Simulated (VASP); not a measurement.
A run of VASP 6.6.1:

INCAR

```
SYSTEM = CuNiAu
  PREC = Accurate
  ENCUT = 600
  EDIFF = 1E-6
  ISMEAR = 0
  SIGMA = 0.1
  LREAL = .FALSE.
  LASPH = .TRUE.
  NELM = 120
  ALGO = Normal
  ISIF = 2
  LWAVE = .FALSE.
  LCHARG = .TRUE.
  GGA = PE
  LELF = .TRUE.
  LVHAR = .TRUE.
  NBANDS = 23
  GGA_COMPAT = .FALSE.
```

The input KPOINTS:

```
regular mesh
0
G
  3 3 1
  0 0 0
```

File POSCAR:

```
CuNiAu
1.0
    2.7299056131      0.0182575771      0.0140812462
   -1.3491412810      2.3616776313      0.0060346349
    0.0325180796      0.0348661049      6.3270314649
Cu Ni Au
1 1 1
Direct
    0.0000000000      0.0000000000      0.3509230000
    0.6666666667      0.3333333333      0.6512210000
    0.3333333333      0.6666666667      0.9978560000
```

Potentials or basis: VASP PAW PBE potentials, release 64 (Cu, Ni, Au).

Launch:

```console
$ cat potpaw_PBE.64/Cu/POTCAR potpaw_PBE.64/Ni/POTCAR potpaw_PBE.64/Au/POTCAR > POTCAR
$ mpirun -np 1 vasp_std > vasp.out
```

Hardware: 1 thread of Intel Xeon 8259CL, with other jobs on the host.

Estimate the wall time of this run.

It took 28 s on 1 thread of Intel Xeon 8259CL (shared host), peak memory 0.18 GiB. Counts: scf iterations 16, k points 5.
